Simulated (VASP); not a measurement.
# GaP (F-43m) in VASP: vibrations by perturbation theory with PBE

Aim: the vibrations by perturbation theory of GaP with PBE.

Program: VASP 6.6.1. These are calculated values, not measurements. Logs are shortened: lines on timing, memory, paths and dates and some standing lists are left out, and cuts for length are marked.

## (1) The cell of the first run

Symmetry: F-43m, No. 216, cubic system. The conventional cell has a = 5.508 Å, b = 5.508 Å, c = 5.508 Å, α = 90.00°, β = 90.00°, γ = 90.00°. Ga (site symmetry -43m) has 4 P at 2.38 Å within 3.2 Å. P (site symmetry -43m) has 4 Ga at 2.38 Å within 3.2 Å.

## (2) Vibrations by perturbation theory, PBE

Contents of INCAR:

```
PREC = Accurate
ENCUT = 500
EDIFF = 1E-8
ISMEAR = 0
SIGMA = 0.01
LREAL = False
LASPH = True
NELM = 120
ALGO = Normal
ISIF = 2
LWAVE = False
LCHARG = False
GGA = PE
IBRION = 8
NSW = 1
LEPSILON = True
GGA_COMPAT = False
```

Contents of KPOINTS:

```
regular mesh
0
Gamma
  8 8 8
```

Contents of POSCAR:

```
GaP
1.0
    0.0000000000      2.7538492911      2.7538492911
    2.7538492911      0.0000000000      2.7538492911
    2.7538492911      2.7538492911      0.0000000000
Ga P
1 1
Direct
    0.0000000000      0.0000000000      0.0000000000
    0.2500000000      0.2500000000      0.2500000000
```

Potentials or basis: VASP PAW PBE potentials, release 64 (Ga_d, P).

Launch:

```console
> cat potpaw_PBE.64/Ga_d/POTCAR potpaw_PBE.64/P/POTCAR > POTCAR
> mpirun -np 1 vasp_std > vasp.out
```

OUTCAR:

```text
PREC = Accurate
   ENCUT = 500
   EDIFF = 1E-8
   ISMEAR = 0
   LREAL = False
   LASPH = True
   NELM = 120
   ISIF = 2
   GGA = PE
   IBRION = 8
   NSW = 1
   LEPSILON = True

 ion  position               nearest neighbor table
   1  0.000  0.000  0.000-   2 2.38   2 2.38   2 2.38   2 2.38
   2  0.250  0.250  0.250-   1 2.38   1 2.38   1 2.38   1 2.38

  LATTYP: Found a face centered cubic cell.
 ALAT       =     5.5076985822

  Lattice vectors:

 A1 = (   0.0000000000,   2.7538492911,   2.7538492911)
 A2 = (   2.7538492911,   0.0000000000,   2.7538492911)
 A3 = (   2.7538492911,   2.7538492911,   0.0000000000)

Analysis of symmetry for initial positions (statically):
=====================================================================
 Subroutine PRICEL returns:
 Original cell was already a primitive cell.

 Routine SETGRP: Setting up the symmetry group for a
 face centered cubic supercell.

 Subroutine GETGRP returns: Found 24 space group operations
 (whereof 24 operations were pure point group operations)
 out of a pool of 48 trial point group operations.

The static configuration has the point symmetry T_d .

Analysis of symmetry for dynamics (positions and initial velocities):
=====================================================================
 Subroutine PRICEL returns:
 Original cell was already a primitive cell.

 Routine SETGRP: Setting up the symmetry group for a
 face centered cubic supercell.

 Subroutine GETGRP returns: Found 24 space group operations
 (whereof 24 operations were pure point group operations)
 out of a pool of 48 trial point group operations.

The dynamic configuration has the point symmetry T_d .

 Subroutine INISYM returns: Found 24 space group operations
 (whereof 24 operations are pure point group operations),
 and found     1 'primitive' translations

----------------------------------------------------------------------------------------

                                     Primitive cell

  volume of cell :      41.7687

  direct lattice vectors                    reciprocal lattice vectors
     0.000000000  2.753849291  2.753849291    -0.181564039  0.181564039  0.181564039
     2.753849291  0.000000000  2.753849291     0.181564039 -0.181564039  0.181564039
     2.753849291  2.753849291  0.000000000     0.181564039  0.181564039 -0.181564039

  length of vectors
     3.894531016  3.894531016  3.894531016     0.314478140  0.314478140  0.314478140

  position of ions in fractional coordinates (direct lattice)
     0.000000000  0.000000000  0.000000000
     0.250000000  0.250000000  0.250000000

  ion indices of the primitive-cell ions
   primitive index   ion index
                 1           1
                 2           2

----------------------------------------------------------------------------------------

 KPOINTS: regular mesh

Automatic generation of k-mesh.
 Grid dimensions read from file:
 generate k-points for:    8    8    8

 Generating k-lattice:

  Cartesian coordinates                     Fractional coordinates (reciprocal lattice)
    -0.022695505  0.022695505  0.022695505     0.125000000  0.000000000  0.000000000
     0.022695505 -0.022695505  0.022695505     0.000000000  0.125000000  0.000000000
[... 532 lines left out ...]
  ---------------------------------------------------
  free energy    TOTEN  =        -1.32499346 eV

  energy without entropy =       -1.32499346

------------------------ aborting loop because EDIFF is reached ----------------------------------------

--------------------------------------- Ionic step        2  -------------------------------------------

------------------------ aborting loop because EDIFF is reached ----------------------------------------

--------------------------------------- Ionic step        3  -------------------------------------------

------------------------ aborting loop because EDIFF is reached ----------------------------------------

 PIEZOELECTRIC TENSOR FIELD DIRECTION 3  (e Angst)
 -----------------------------------------------------------------------------
    -0.00022 -2.16096  0.00000           (  0.00000 -0.03334  0.00000)
    -2.16096 -0.00022  0.00000           ( -0.03334  0.00000  0.00000)
     0.00000  0.00000 -0.00137           (  0.00000  0.00000 -0.00000)

 PIEZOELECTRIC TENSOR FIELD DIRECTION 3  (C/m^2)
 -----------------------------------------------------------------------------
    -0.00008 -0.82891  0.00000
    -0.82891 -0.00008  0.00000
     0.00000  0.00000 -0.00052

--------------------------------------- Ionic step        4  -------------------------------------------

------------------------ aborting loop because EDIFF is reached ----------------------------------------

[... ionic steps 5 to 6 ...]

--------------------------------------- Ionic step        7  -------------------------------------------

 Free energy of the ion-electron system (eV)
  ---------------------------------------------------
  ---------------------------------------------------
  free energy    TOTEN  =        -0.04780704 eV

  energy without entropy =       -0.04780704

------------------------ aborting loop because EDIFF is reached ----------------------------------------

 INTERNAL STRAIN TENSOR  FOR ION    2  DIRECTION 1   (eV/Angst):
 -----------------------------------------------------------------------------
     0.01190  0.00000  0.00000
     0.00000 -0.00359 -6.26648
     0.00000 -6.26648 -0.00359

 MACROSCOPIC STATIC DIELECTRIC TENSOR (including local field effects in DFT)
 ------------------------------------------------------
          11.625389    -0.000000    -0.000000
          -0.000000    11.625389     0.000000
          -0.000000     0.000000    11.625389
 ------------------------------------------------------

 PIEZOELECTRIC TENSOR (including local field effects)  for field in x, y, z        (e  Angst)
          XX          YY          ZZ          XY          YZ          ZX
  --------------------------------------------------------------------------------
  x    -0.00000     0.00000    -0.00000     0.00000    -2.16856     0.00000
  y     0.00000     0.00000     0.00000     0.00000     0.00000    -2.16856
  z     0.00000     0.00000     0.00000    -2.16856     0.00000     0.00000

 PIEZOELECTRIC TENSOR (including local field effects)  for field in x, y, z        (C/m^2)
          XX          YY          ZZ          XY          YZ          ZX
  --------------------------------------------------------------------------------
  x    -0.00000     0.00000    -0.00000     0.00000    -0.83182     0.00000
  y     0.00000     0.00000     0.00000     0.00000     0.00000    -0.83182
  z     0.00000     0.00000     0.00000    -0.83182     0.00000     0.00000

 BORN EFFECTIVE CHARGES (including local field effects) (in |e|, cummulative output)
 ---------------------------------------------------------------------------------
 ion    1
    1     2.27562     0.00000     0.00000
    2     0.00000     2.27562     0.00000
    3     0.00000    -0.00000     2.27562
 ion    2
    1    -2.27562     0.00000     0.00000
    2     0.00000    -2.27562     0.00000
    3    -0.00000     0.00000    -2.27562

 INTERNAL STRAIN TENSOR FOR ION    2 for displacements in x,y,z  (eV/Angst):
          X           Y           Z          XY          YZ          ZX
  --------------------------------------------------------------------------------
  x     0.00000    -0.00000    -0.00000     0.00000    -6.26648     0.00000
  y    -0.00000     0.00000    -0.00000     0.00000     0.00000    -6.26648
  z    -0.00000    -0.00000     0.00000    -6.26648     0.00000     0.00000

 SECOND DERIVATIVES (NOT SYMMETRIZED)
 ------------------------------------
               1X          1Y          1Z          2X          2Y          2Z
  1X    -9.295213    0.000000    0.000000    9.295213    0.000000    0.000000
  1Y     0.000000   -9.295213    0.000000    0.000000    9.295213    0.000000
  1Z     0.000000    0.000000   -9.295213    0.000000    0.000000    9.295213
  2X     9.295801    0.000000    0.000000   -9.295801    0.000000    0.000000
  2Y     0.000000    9.295801    0.000000    0.000000   -9.295801    0.000000
  2Z     0.000000    0.000000    9.295801    0.000000    0.000000   -9.295801

 Eigenvectors and eigenvalues of the dynamical matrix
 ----------------------------------------------------

   1 f  =   10.292278 THz    64.668289 2PiTHz  343.313437 cm-1    42.565422 meV
             X         Y         Z           dx          dy          dz
      0.000000  0.000000  0.000000     0.000000    0.554601    0.000000
      1.376925  1.376925  1.376925     0.000000   -0.832116    0.000000
[... 21 lines left out ...]
   6 f/i=    0.000150 THz     0.000944 2PiTHz    0.005012 cm-1     0.000621 meV
             X         Y         Z           dx          dy          dz
      0.000000  0.000000  0.000000     0.000000    0.000000    0.832116
      1.376925  1.376925  1.376925     0.000000    0.000000    0.554601

--------------------------------------------------------------------------------------------------------

 MACROSCOPIC STATIC DIELECTRIC TENSOR IONIC CONTRIBUTION
 ------------------------------------------------------
           2.413472    -0.000000    -0.000000
          -0.000000     2.413472     0.000000
          -0.000000     0.000000     2.413472
 ------------------------------------------------------

 ELASTIC MODULI CONTR FROM IONIC RELAXATION (kBar)
 Direction    XX          YY          ZZ          XY          YZ          ZX
 --------------------------------------------------------------------------------
 XX          -0.0000      0.0000      0.0000     -0.0000      0.0000     -0.0000
 YY           0.0000     -0.0000      0.0000     -0.0000     -0.0000      0.0000
 ZZ           0.0000      0.0000     -0.0000      0.0000     -0.0000     -0.0000
 XY          -0.0000     -0.0000      0.0000   -160.1040      0.0000     -0.0000
 YZ           0.0000     -0.0000     -0.0000      0.0000   -160.1040      0.0000
 ZX          -0.0000      0.0000     -0.0000     -0.0000      0.0000   -160.1040
 --------------------------------------------------------------------------------

 PIEZOELECTRIC TENSOR IONIC CONTR  for field in x, y, z        (C/m^2)
          XX          YY          ZZ          XY          YZ          ZX
  --------------------------------------------------------------------------------
  x    -0.00000     0.00000     0.00000    -0.00000     0.58492    -0.00000
  y     0.00000    -0.00000     0.00000     0.00000    -0.00000     0.58492
  z     0.00000     0.00000    -0.00000     0.58492    -0.00000     0.00000
```

It took 13 min on 1 thread of Intel Xeon 8481C, shared host; peak memory 0.27 GiB.

What came out:

```yaml
Electronic_dielectric_tensor_diagonal: 11.63
Born_charges_mean_of_the_diagonal: Ga +2.28; P -2.28 e
Highest_phonon_frequency_at_Γ_LO-TO_splitting_left_out: 343 cm⁻¹
```

Phonon frequencies in cm⁻¹ (negative: imaginary):
```csv
q point,frequencies
"(0.000, 0.000, 0.000)",0 0 0 343 343 343
```

Electronic dielectric tensor:
```
11.63  0.00  0.00
 0.00 11.63  0.00
 0.00  0.00 11.63
```

Born effective charge tensors (e):
atom 1, Ga
```
2.28 0.00 0.00
0.00 2.28 0.00
0.00 0.00 2.28
```
atom 2, P
```
-2.28  0.00  0.00
 0.00 -2.28  0.00
 0.00  0.00 -2.28
```
